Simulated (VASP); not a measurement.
# Ti3Si (P-6m2) in VASP: single point with PBE

Aim: the single point of Ti3Si with PBE.

Program: VASP 6.6.1. These are calculated values, not measurements. Logs are shortened: lines on timing, memory, paths and dates and some standing lists are left out, and cuts for length are marked.

### 1 The cell of the first run

The structure is hexagonal, space group P-6m2 (No. 187). Conventional cell: a = 4.551 Å, b = 4.551 Å, c = 3.516 Å, α = 90.00°, β = 90.00°, γ = 120.00°. Ti (site symmetry mm2) has 4 Ti at 2.15 to 2.40 Å and 2 Si at 2.28 Å within 2.9 Å. Within 3.0 Å of Si (site symmetry -6m2) lie 6 Ti at 2.28 Å.

### 2 Single point, PBE

Contents of INCAR:

```
SYSTEM = Ti3Si
PREC = Accurate
ENCUT = 520
EDIFF = 1E-6
ISMEAR = 0
SIGMA = 0.1
LREAL = .FALSE.
LASPH = .TRUE.
NELM = 80
ALGO = Normal
ISIF = 2
LWAVE = .FALSE.
LCHARG = .FALSE.
GGA = PE
NBANDS = 28
```

Contents of KPOINTS:

```
Automatic mesh
0
G
  6 6 6
  0 0 0
```

Contents of POSCAR:

```
Ti3Si
1.0
    4.5505217000      0.0000000000      0.0000000000
   -2.2752608500      3.9408673900      0.0000000000
    0.0000000000      0.0000000000      3.5161218200
Ti Si
3 1
Direct
    0.4911826300      0.5088173700      0.0000000000
    0.4911826300      0.9823652700      0.0000000000
    0.0176347300      0.5088173700      0.0000000000
    0.0000000000      0.0000000000      0.0000000000
```

Potentials or basis: VASP PAW PBE potentials, release 64 (Ti_sv, Si).

The run is started by

```
> cat potpaw_PBE.64/Ti_sv/POTCAR potpaw_PBE.64/Si/POTCAR > POTCAR
> mpirun -np 1 vasp_std > vasp.out
```

OUTCAR:

```text
SYSTEM = Ti3Si
   PREC = Accurate
   ENCUT = 520
   EDIFF = 1E-6
   ISMEAR = 0
   LREAL = .FALSE.
   LASPH = .TRUE.
   NELM = 80
   ISIF = 2
   GGA = PE

 ion  position               nearest neighbor table
   1  0.491  0.509  0.000-   2 2.15   3 2.15   4 2.28   4 2.28   2 2.40   3 2.40
   2  0.491  0.982  0.000-   1 2.15   3 2.15   4 2.28   4 2.28   1 2.40   3 2.40
   3  0.018  0.509  0.000-   2 2.15   1 2.15   4 2.28   4 2.28   2 2.40   1 2.40
   4  0.000  0.000  0.000-   3 2.28   2 2.28   1 2.28   1 2.28   3 2.28   2 2.28

  LATTYP: Found a hexagonal cell.
 ALAT       =     4.5505217000
 C/A-ratio  =     0.7726854308

  Lattice vectors:

 A1 = (   4.5505217000,   0.0000000000,   0.0000000000)
 A2 = (  -2.2752608500,   3.9408673900,   0.0000000000)
 A3 = (   0.0000000000,   0.0000000000,   3.5161218200)

Analysis of symmetry for initial positions (statically):
=====================================================================
 Subroutine PRICEL returns:
 Original cell was already a primitive cell.

 Routine SETGRP: Setting up the symmetry group for a
 hexagonal supercell.

 Subroutine GETGRP returns: Found 12 space group operations
 (whereof 12 operations were pure point group operations)
 out of a pool of 24 trial point group operations.

The static configuration has the point symmetry D_3h.

Analysis of symmetry for dynamics (positions and initial velocities):
=====================================================================
 Subroutine PRICEL returns:
 Original cell was already a primitive cell.

 Routine SETGRP: Setting up the symmetry group for a
 hexagonal supercell.

 Subroutine GETGRP returns: Found 12 space group operations
 (whereof 12 operations were pure point group operations)
 out of a pool of 24 trial point group operations.

The dynamic configuration has the point symmetry D_3h.

 Subroutine INISYM returns: Found 12 space group operations
 (whereof 12 operations are pure point group operations),
 and found     1 'primitive' translations

----------------------------------------------------------------------------------------

                                     Primitive cell

  volume of cell :      63.0546

  direct lattice vectors                    reciprocal lattice vectors
     4.550521700  0.000000000  0.000000000     0.219755023  0.126875622  0.000000000
    -2.275260850  3.940867390  0.000000000     0.000000000  0.253751243  0.000000000
     0.000000000  0.000000000  3.516121820     0.000000000  0.000000000  0.284404253

  length of vectors
     4.550521700  4.550521698  3.516121820     0.253751243  0.253751243  0.284404253

  position of ions in fractional coordinates (direct lattice)
     0.491182630  0.508817370  0.000000000
     0.491182630  0.982365270  0.000000000
     0.017634730  0.508817370  0.000000000
     0.000000000  0.000000000  0.000000000

  ion indices of the primitive-cell ions
   primitive index   ion index
                 1           1
                 2           2
                 3           3
                 4           4

----------------------------------------------------------------------------------------

 KPOINTS: Automatic mesh

Automatic generation of k-mesh.
 Grid dimensions read from file:
 generate k-points for:    6    6    6

 Generating k-lattice:

  Cartesian coordinates                     Fractional coordinates (reciprocal lattice)
     0.036625837  0.021145937  0.000000000     0.166666667 -0.000000000  0.000000000
     0.000000000  0.042291874  0.000000000     0.000000000  0.166666667  0.000000000
     0.000000000  0.000000000  0.047400709     0.000000000  0.000000000  0.166666667

  Length of vectors
     0.042291874  0.042291874  0.047400709

  Shift w.r.t. Gamma in fractional coordinates (k-lattice)
     0.000000000  0.000000000  0.000000000

 Subroutine IBZKPT returns following result:
 ===========================================

 Found     28 irreducible k-points:

 Following reciprocal coordinates:
            Coordinates               Weight
  0.000000  0.000000  0.000000      1.000000
  0.166667  0.000000  0.000000      6.000000
  0.333333 -0.000000  0.000000      6.000000
  0.500000  0.000000  0.000000      3.000000
  0.166667  0.166667  0.000000      6.000000
  0.333333  0.166667  0.000000     12.000000
[... 16 lines left out ...]
  0.166667  0.000000  0.500000      6.000000
  0.333333 -0.000000  0.500000      6.000000
 [... further k-points ...]
   k-points           NKPTS =     28   k-points in BZ     NKDIM =     28   number of bands    NBANDS=     28
   number of dos      NEDOS =    301   number of ions     NIONS =      4
   total plane-waves  NPLWV =  36288
   dimension x,y,z NGX =    36 NGY =   36 NGZ =   28
   dimension x,y,z NGXF=    72 NGYF=   72 NGZF=   56
   ions per type =               3   1
   NGX,Y,Z   is equivalent  to a cutoff of  13.15, 13.15, 13.24 a.u.
   NGXF,Y,Z  is equivalent  to a cutoff of  26.30, 26.30, 26.48 a.u.
 SYSTEM =  Ti3Si
   PREC   = accura    normal or accurate (medium, high low for compatibility)
   ISTART =      0    job   : 0-new  1-cont  2-samecut
   ICHARG =      2    charge: 1-file 2-atom 10-const
   ISPIN  =      1    spin polarized calculation?
   LNONCOLLINEAR =      F non collinear calculations
   LSORBIT =      F    spin-orbit coupling
   LASPH  =      T    aspherical Exc in radial PAW
   ENCUT  =  520.0 eV  38.22 Ry    6.18 a.u.   8.46  8.46  6.54*2*pi/ulx,y,z
   NELM   =     80;   NELMIN=  2; NELMDL= -5     # of ELM steps
   EDIFF  = 0.1E-05   stopping-criterion for ELM
   LREAL  =      F    real-space projection
   EDIFFG = 0.1E-04   stopping-criterion for IOM
   NSW    =      0    number of steps for IOM
   IBRION =     -1    ionic relax: 0-MD 1-quasi-New 2-CG
   NFREE  =      0    steps in history (QN), initial steepest desc. (CG)
   ISIF   =      2    stress and relaxation
   ISYM   =      2    0-nonsym 1-usesym 2-fastsym
   POTIM  = 0.5000    time-step for ionic-motion
   TEBEG  =    0.0;   TEEND  =   0.0 temperature during run
   PSTRESS=    0.0 pullay stress
   NELECT =      40.0000    total number of electrons
   NUPDOWN=      -1.0000    fix difference up-down
   EMIN   =  10.00;   EMAX   =-10.00  energy-range for DOS
   EFERMI =   0.00;   METHOD = LEGACY
   ISMEAR =     0;   SIGMA  =   0.10  broadening in eV -4-tet -1-fermi 0-gaus
   EFERMI_NEDOS =   21; number of points for ismear=-14 and -15
   IALGO  =     38    algorithm
   IMIX   =      4    mixing-type and parameters
     AMIX     =   0.40;   BMIX     =  1.00
     AMIX_MAG =   1.60;   BMIX_MAG =  1.00
  volume/ion in A,a.u.               =      15.76       106.38
  Fermi-wavevector in a.u.,A,eV,Ry     =   1.406660  2.658202 26.921750  1.978693
  Thomas-Fermi vector in A             =   2.528998
   LORBIT       =      0    0 simple, 1 ext, 2 COOP (PROOUT), +10 PAW based schemes
   GGA     = PE    functional components
   LHFCALC =     F    Hartree Fock is set to
   AEXX    =    0.0000 exact exchange contribution
   IVDW    =     0    specifies the selected vdW correction
   LEPSILON=     F    determine dielectric tensor
   LRPA    =     F    only Hartree local field effects (RPA)
 non-spin polarized calculation
 Gauss-broadening in eV      SIGMA  =   0.10
  energy-cutoff  :      520.00
  volume of cell :       63.05
 maximum number of plane-waves:      1715
 NGX is ok and might be reduce to    36
   NGX = 17   NGY = 17   NGZ = 13

 number of electron      39.9999995 magnetization

 Free energy of the ion-electron system (eV)
  ---------------------------------------------------
  ext. energy  EPLUGINS =         0.00000000
  ---------------------------------------------------
  free energy    TOTEN  =       -22.20681305 eV

  energy without entropy =      -22.17151829  energy(sigma->0) =      -22.18916567

 E-fermi :   8.4526     XC(G=0): -11.2399

 val. band max:        8.4498556522   @ k =   0.3333  -0.0000   0.5000
 cond. band min:       8.4548732868   @ k =   0.3333   0.3333   0.5000
 fundamental gap:      0.0050176345
 Fermi energy:         8.4525689180

 k-point     1 :       0.0000    0.0000    0.0000
  band No.  band energies     occupation
      1     -47.9677      2.00000
      2     -47.0464      2.00000
      3     -47.0464      2.00000
      4     -26.0395      2.00000
      5     -24.8369      2.00000
      6     -24.8369      2.00000
[... 20 lines left out ...]
     27      11.9217      0.00000
     28      12.9061      0.00000

 k-point     2 :       0.1667    0.0000    0.0000
  band No.  band energies     occupation
      1     -47.9295      2.00000
      2     -47.0918      2.00000
      3     -47.0472      2.00000
      4     -25.8895      2.00000
      5     -24.8159      2.00000
      6     -24.7248      2.00000
[... 20 lines left out ...]
     27      12.4157      0.00000
     28      12.6178      0.00000

 k-point     3 :       0.3333   -0.0000    0.0000
  band No.  band energies     occupation
      1     -47.8374      2.00000
      2     -47.1979      2.00000
      3     -47.0486      2.00000
      4     -25.5617      2.00000
      5     -24.6995      2.00000
      6     -24.4343      2.00000
[... 20 lines left out ...]
     27      11.8069      0.00000
     28      12.2320      0.00000

 k-point     4 :       0.5000    0.0000    0.0000
  band No.  band energies     occupation
      1     -47.7776      2.00000
      2     -47.2647      2.00000
      3     -47.0493      2.00000
      4     -25.3989      2.00000
      5     -24.5116      2.00000
      6     -24.2066      2.00000
[... 20 lines left out ...]
     27      11.1885      0.00000
     28      11.5978      0.00000

 k-point     5 :       0.1667    0.1667    0.0000
  band No.  band energies     occupation
      1     -47.8631      2.00000
      2     -47.1684      2.00000
      3     -47.0486      2.00000
      4     -25.6345      2.00000
      5     -24.7794      2.00000
      6     -24.5067      2.00000
[... 20 lines left out ...]
     27      12.1762      0.00000
     28      12.6194      0.00000

 k-point     6 :       0.3333    0.1667    0.0000
  band No.  band energies     occupation
      1     -47.7779      2.00000
      2     -47.2637      2.00000
      3     -47.0501      2.00000
      4     -25.3267      2.00000
      5     -24.6383      2.00000
      6     -24.2968      2.00000
[... 463 lines left out ...]
      5     -24.5481      2.00000
      6     -24.5204      2.00000
[... 20 lines left out ...]
     27      11.6745      0.00000
     28      12.0318      0.00000

 k-point    22 :       0.0000    0.0000    0.5000
  band No.  band energies     occupation
      1     -47.9632      2.00000
      2     -47.0434      2.00000
      3     -47.0434      2.00000
      4     -26.0307      2.00000
      5     -24.8298      2.00000
      6     -24.8298      2.00000
[... 20 lines left out ...]
     27      12.7271      0.00000
     28      13.0476      0.00000

 k-point    23 :       0.1667    0.0000    0.5000
  band No.  band energies     occupation
      1     -47.9251      2.00000
      2     -47.0886      2.00000
      3     -47.0441      2.00000
      4     -25.8811      2.00000
      5     -24.8086      2.00000
      6     -24.7179      2.00000
[... 20 lines left out ...]
     27      12.4802      0.00000
     28      12.8167      0.00000

 k-point    24 :       0.3333   -0.0000    0.5000
  band No.  band energies     occupation
      1     -47.8332      2.00000
      2     -47.1945      2.00000
      3     -47.0455      2.00000
      4     -25.5539      2.00000
      5     -24.6922      2.00000
      6     -24.4283      2.00000
[... 20 lines left out ...]
     27      12.1750      0.00000
     28      12.8225      0.00000

 [... further k-points ...]
[... 5 lines left out ...]
  --------------------------------------------------------------------------------------
  -------------------------------------------------------------------------------------
  Total       32.2186320     32.2186320     -6.8160025     -0.0000000     -0.0000000      0.0000000
  in kB      818.6546917    818.6546906   -173.1902343     -0.0000000     -0.0000000      0.0000000
  external PRESSURE =     488.0397160 kB  Pullay stress =       0.0000000 kB

 VOLUME and BASIS-vectors are now :
 -----------------------------------------------------------------------------
  energy-cutoff  :      520.00
  volume of cell :       63.05
      direct lattice vectors                 reciprocal lattice vectors
     4.550521700  0.000000000  0.000000000     0.219755023  0.126875622  0.000000000
    -2.275260850  3.940867390  0.000000000     0.000000000  0.253751243  0.000000000
     0.000000000  0.000000000  3.516121820     0.000000000  0.000000000  0.284404253

 POSITION                                       TOTAL-FORCE (eV/Angst)
 -----------------------------------------------------------------------------------
      1.07744      2.00518      0.00000         2.115870     -1.221598     -0.000000
     -0.00000      3.87137      0.00000        -0.000000      2.443196      0.000000
     -1.07745      2.00518      0.00000        -2.115870     -1.221598     -0.000000
      0.00000      0.00000      0.00000         0.000000      0.000000      0.000000
 -----------------------------------------------------------------------------------
    total drift:                                0.000123     -0.000071     -0.000000

  FREE ENERGIE OF THE ION-ELECTRON SYSTEM (eV)
  ---------------------------------------------------
  free  energy   TOTEN  =       -22.2068130470 eV

  energy  without entropy=      -22.1715182945  energy(sigma->0) =      -22.18916567
```

Wall time 2.8 min (1 thread of AMD EPYC 7R13, shared host); peak memory 0.17 GiB.

What came out:

```yaml
Free_energy: -22.2068 eV
Pressure: 48.8 GPa
Largest_force: 2.443 eV/Å
Band_gap_on_the_k_mesh: zero (band 20 reaches 9.11 eV, above the bottom of band 21 at 8.42 eV)
```

Forces in eV/Å, atoms in the order of the input:
```
Ti   2.116 -1.222  0.000
Ti   0.000  2.443  0.000
Ti  -2.116 -1.222  0.000
Si   0.000  0.000  0.000
```

Stress tensor (GPa, compression positive):
```
 81.87   0.00   0.00
  0.00  81.87   0.00
  0.00   0.00 -17.32
```

Levels at points of the mesh, in eV from the Fermi level:
```
           k point  band 16  band 17  band 18  band 19  band 20  band 21  band 22  band 23  band 24  band 25
(0.00, 0.00, 0.00)    -2.09    -2.06    -1.45    -0.01    -0.01     0.02     0.02     2.07     2.10     2.10
(0.50, 0.00, 0.00)    -2.05    -1.29    -1.10    -0.42    -0.16     0.94     1.03     1.26     1.67     1.76
(0.00, 0.00, 0.50)    -2.61    -1.96    -1.96    -1.26    -1.26     1.04     1.04     2.27     3.48     3.48
(0.50, 0.00, 0.50)    -1.83    -1.64    -1.61    -1.08    -0.14     0.89     1.20     1.84     2.09     2.87
```

Caveat: forces of over 1 eV/Å act on the atoms, so gaps and moduli don't describe the material at rest.
